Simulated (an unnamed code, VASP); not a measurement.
## One calculation of MgSe, two programs

```
Mg Se
1.0
     0.00000    2.97500    2.97500
     2.97500    0.00000    2.97500
     2.97500    2.97500    0.00000
Mg Se
1 1
Direct
  0.00000 0.00000 0.00000
  0.25000 0.25000 0.25000
```

Alike in both runs: task single point; functional LDA; k mesh 6 × 6 × 6; occupations gaussian, width 0.1 eV; no spin polarisation.

|  | VASP | unnamed code |
| --- | --- | --- |
| version | VASP 6.6.1 | unnamed code |
| potentials or method | VASP PAW LDA potentials, release 64 (Mg, Se), cutoff 600 eV | scalar-relativistic, plane waves, PAW |
| valence electrons in the cell | 8 | 26 |

The unnamed code gave:

| Quantity | Value |
| --- | --- |
| gap on the k mesh at the Fermi level (eV) | 2.38 |
| least direct gap on the mesh (eV) | 2.38 |
| pressure (GPa) | -1.9 |

Problem. Estimate VASP's values.

Solution. gap on the k mesh at the Fermi level (eV): 2.39; least direct gap on the mesh (eV): 2.39; pressure (GPa): -2.0.

The unnamed code warns that its potentials were made for another functional, while VASP's fit it. LDA's correlation is that of Perdew and Zunger in VASP and of Perdew and Wang (1992) in the unnamed code. VASP's potentials hold 8 valence electrons a cell and the unnamed code's 26, so a difference there can come from the potentials and not from the codes.

How long it took:

- unnamed code: 0.82 s of wall time on 4 threads of an Intel Xeon Platinum 8259CL (Skylake/Cascade Lake), started by `dft run input.yaml --threads 4 --pin off --max-ram 10240MiB --backend cpu --events-out ev --progress --plain --runs-dir out`.

Each time is that of a single run on a shared host, so it is rough. A time includes anything else that the run computed. The unnamed code was a development build.
